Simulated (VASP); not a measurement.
Input of a VASP 6.6.1 run:

The input POSCAR:

```
KRbF2
1.0
    1.9707374323      1.1378057870      6.4696773418
   -1.9707374323      1.1378057870      6.4696773418
    0.0000000000     -2.2756115741      6.4696773418
K Rb F
1 1 2
Direct
    1.0000000000      0.0000000000      0.0000000000
    0.5000000000      0.5000000000      0.5000000000
    0.2548798257      0.2548798257      0.2548798257
    0.7451201743      0.7451201743      0.7451201743
```

File INCAR.step1:

```
SYSTEM = KRbF2
ALGO     = Normal         ! electronic algorithm
EDIFF    = 1E-4           ! SCF threshold, eV
ENCUT    = 520            ! plane-wave cutoff, eV
GGA      = PE             ! functional
ISMEAR   = 0              ! smearing method
LASPH    = .TRUE.         ! aspherical terms in the spheres
LCHARG   = .FALSE.        ! write CHGCAR
LREAL    = .FALSE.        ! projectors in reciprocal space
LWAVE    = .TRUE.         ! write WAVECAR
NBANDS   = 24             ! bands
NELM     = 100            ! most SCF steps
PREC     = Accurate       ! precision mode
SIGMA    = 0.01           ! smearing width, eV
```

Contents of INCAR.step2:

```
SYSTEM = KRbF2
ALGO     = Normal         ! electronic algorithm
EDIFF    = 1E-7           ! SCF threshold, eV
ENCUT    = 520            ! plane-wave cutoff, eV
ISIF     = 2              ! what is computed and relaxed
ISMEAR   = 0              ! smearing method
ISTART   = 1            
LASPH    = .TRUE.         ! aspherical terms in the spheres
LCHARG   = .FALSE.        ! write CHGCAR
LMIXTAU  = .TRUE.       
LREAL    = .FALSE.        ! projectors in reciprocal space
LWAVE    = .FALSE.        ! write WAVECAR
METAGGA  = R2SCAN         ! meta-GGA
NBANDS   = 24             ! bands
NELM     = 100            ! most SCF steps
PREC     = Accurate       ! precision mode
SIGMA    = 0.01           ! smearing width, eV
```

Contents of KPOINTS:

```
k-points
0
G
  6 6 6
  0 0 0
```

Potentials or basis: VASP PAW PBE potentials, release 64 (K_sv, Rb_sv, F).

Command:

```sh
$ cat potpaw_PBE.64/K_sv/POTCAR potpaw_PBE.64/Rb_sv/POTCAR potpaw_PBE.64/F/POTCAR > POTCAR
$ cp INCAR.step1 INCAR
$ mpirun -np 1 vasp_std > vasp.out
$ cp INCAR.step2 INCAR
$ mpirun -np 1 vasp_std > vasp.out
```

Problem. Estimate the pressure.

Solution. -1.7 GPa.

Problem. Predict the band gap on the k mesh.

Solution. 6.35 eV.

Forces in eV/Å, atoms in the order of the input:
```
K    0.000  0.000  0.000
Rb   0.000  0.000  0.000
F    0.000  0.000 -0.027
F    0.000  0.000  0.027
```

Caveat: the PAW data sets were made with another functional, which shifts forces and pressure a little. A k mesh can miss the band edges.

Time and hardware: the r2SCAN single point behind this (4 atoms in its input) took 14 min (wall time) on one MPI rank of Intel Xeon Platinum 8375C (Ice Lake). The host was shared with other jobs, which can slow a run.
